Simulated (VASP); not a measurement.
Runs of VASP 6.6.1 on Cs3N. The structure is that of space group P6/mmm (No. 191), or close to it. The cells are those of the table. The cell was generated, and may not be a known phase.

```tsv
task	cell	gap on the mesh (eV)	pressure (GPa)	relaxed volume (Å³/atom)
single point	a = 6.222, b = 6.222, c = 5.550 Å, angles 90.0, 90.0, 120.0°, 4 atoms	none	0.2	-
relaxation of cell and atoms	relaxed from a = 5.735, b = 5.735, c = 6.053 Å, angles 90.0, 90.0, 120.0°, 4 atoms	none	-0.1	(a)
single point	a = 6.141, b = 6.141, c = 5.633 Å, angles 90.0, 90.0, 120.0°, 4 atoms	none	0.2	-
relaxation of cell and atoms	relaxed from a = 6.440, b = 6.440, c = 4.551 Å, angles 90.0, 90.0, 120.0°, 4 atoms	none	-0.1	47.46
```

Alike in all rows: level PBE; potentials or basis VASP PAW PBE potentials, release 64 (Cs_sv, N); no spin polarisation; k mesh 3 × 3 × 3; cutoff (eV) 600; smearing gaussian 0.15 eV.

Task: Fill in the values left out.

Result: (a) 47.78.

Caveats: all runs use coarse meshes; spin-orbit coupling is left out, which moves the levels of the heavy elements; the volume moved by over 15 % at a fixed basis, so the end points are rough (at least some runs).

A k mesh can miss the band edges, and the runs leave out spin-orbit coupling on Cs.

A gap of «none» marks levels without a gap at the run's occupations.

Wall time of the runs with 4 atoms in the input: PBE single point (2 runs), 74 to 86 s each on one MPI rank of Intel Xeon 8259CL; PBE cell relaxation (2 runs), 3.4 to 3.9 min each on one MPI rank of Intel Xeon 8481C. Launch command: `mpirun -np 1 vasp_std > vasp.out`. The times give a sense of scale, and aren't a controlled comparison. The hosts were shared, so the times are rough.
